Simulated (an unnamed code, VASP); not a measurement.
## BP in VASP and in the unnamed code

```xyz
2
Lattice="0.0113 2.2657 2.2657 2.2657 0.0113 2.2657 2.2657 2.2657 0.0113" Properties=species:S:1:pos:R:3 pbc="T T T"
B     0.0000    0.0000    0.0000
P     3.4071    3.4071    3.4071
```

Change from the starting cell: equal xy, yz and zx engineering shears of +0.5 %, PAW files.

Alike in both runs: task relaxation of the atoms; functional PBEsol; k mesh 8 × 8 × 8; no spin polarisation.

|  | VASP | unnamed code |
| --- | --- | --- |
| version | VASP 6.6.1 | unnamed code |
| potentials or method | VASP PAW PBE potentials, release 64 (B, P) | PAW with the unnamed code's default frozen-core files, scalar-relativistic |
| plane-wave cutoff (eV) | 450 | 420 |
| occupations | gaussian, width 0.01 eV | fixed |
| valence electrons in the cell | 8 | 8 |

|  | VASP | unnamed code | unnamed code less VASP |
| --- | --- | --- | --- |
| gap on the k mesh at the Fermi level, each at its own relaxed structure (eV) | 1.12 | 1.13 | +0.004 |

VASP's potentials were made for PBE, not for PBEsol.

Cost of the runs:

|  | VASP | unnamed code |
| --- | --- | --- |
| wall time | not given | 3.4 s |
| run on | 1 core | 1 thread |
| processor | Intel Xeon 6975P-C (Granite Rapids) | Intel Xeon Platinum 8488C (Sapphire Rapids) |
| launch command | `mpirun -np 1 vasp_std > vasp.out` | `dft run input.yaml --threads 1 --pin off --max-ram 3072MiB --backend cpu --events-out ev --progress --plain --runs-dir out` |

Each time is that of a single run on a shared host, so it is rough. The unnamed code's time covers its whole relaxation, of 3 steps. The unnamed code was a development build. These times show the scale of the cost.
